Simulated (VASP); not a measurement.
Input of a VASP 6.6.1 run:

INCAR

```
SYSTEM = Si9O16
  ALGO = Normal
  EDIFF = 1E-7
  ENCUT = 520
  GGA = PE
  ISIF = 2
  ISMEAR = -1
  LASPH = .True.
  LCHARG = .False.
  LREAL = Auto
  LWAVE = .False.
  NBANDS = 84
  NELM = 100
  PREC = Accurate
  SIGMA = 0.05
```

The input KPOINTS:

```
k-points
0
Gamma
  2 2 2
  0 0 0
```

File POSCAR:

```
Si9O16
1.0
   -4.1738000000     -4.1738000000      0.0000000000
    4.1738000000     -4.1738000000      0.0000000000
    0.0000000000      0.0000000000      5.3326000000
Si O
9 16
Direct
    0.5284273324      0.5258158033      0.0137268874
    0.0237193924      0.4862954622      0.2128042606
    0.4875173703      0.3813551200      0.5292540224
    0.0436412861      0.4929680387      0.7314068184
   -0.0051871197      0.0103383008      0.0004313093
    0.5133930711      0.0160285591      0.2359449424
   -0.0545665820     -0.0222698740      0.4967558039
    0.4833125689      0.0044683502      0.7722686869
    0.6407230821      0.6800158129      0.5446123842
    0.2102760075      0.4816114811     -0.0133518359
   -0.0015573338      0.1761703963      0.2627611297
    0.8056087977      0.5414131008     -0.0342234557
    0.0010901337      0.7793976712      0.2378014477
    0.2225430064      0.4816593991      0.4725274725
   -0.0244142029      0.1983084959      0.7362824888
    0.8613972878      0.5038334372      0.4619510183
    0.0176098519      0.7878911304      0.7643175937
    0.6985361062      0.0063850688     -0.0348797960
    0.5189755139      0.7527433035      0.2298503544
    0.2913172648      0.0079304231     -0.0053444849
    0.5417365470      0.3181513249      0.2226118591
    0.6480425512      0.1196990752      0.4995874433
    0.4226005079      0.7055560880      0.8062858643
    0.2828717236      0.0110331113      0.5263661253
    0.4850975131      0.2952465379      0.8108802460
```

Potentials or basis: VASP PAW PBE potentials, release 64 (Si, O).

Run with:

```bash
$ cat potpaw_PBE.64/Si/POTCAR potpaw_PBE.64/O/POTCAR > POTCAR
$ mpirun -np 1 vasp_std > vasp.out
```

Q: What does it give for the largest force?

A: 5.846 eV/Å.

Q: Estimate the pressure.

A: 51.6 GPa.

Q: What does it give for the band gap on the k mesh?

A: 2.52 eV.

Stress tensor (GPa, compression positive):
```
48.44 -0.60  1.08
-0.60 49.51 10.86
 1.08 10.86 56.81
```

Caveat: the k points lie up to 0.59 Å⁻¹ apart; the atoms stand as in a frame of molecular dynamics.

Cost: the PBE single point behind this (25 atoms in its input) took 1.9 min (wall time) on one MPI rank of Intel Xeon 6975P-C (Granite Rapids). The host was shared with other jobs.
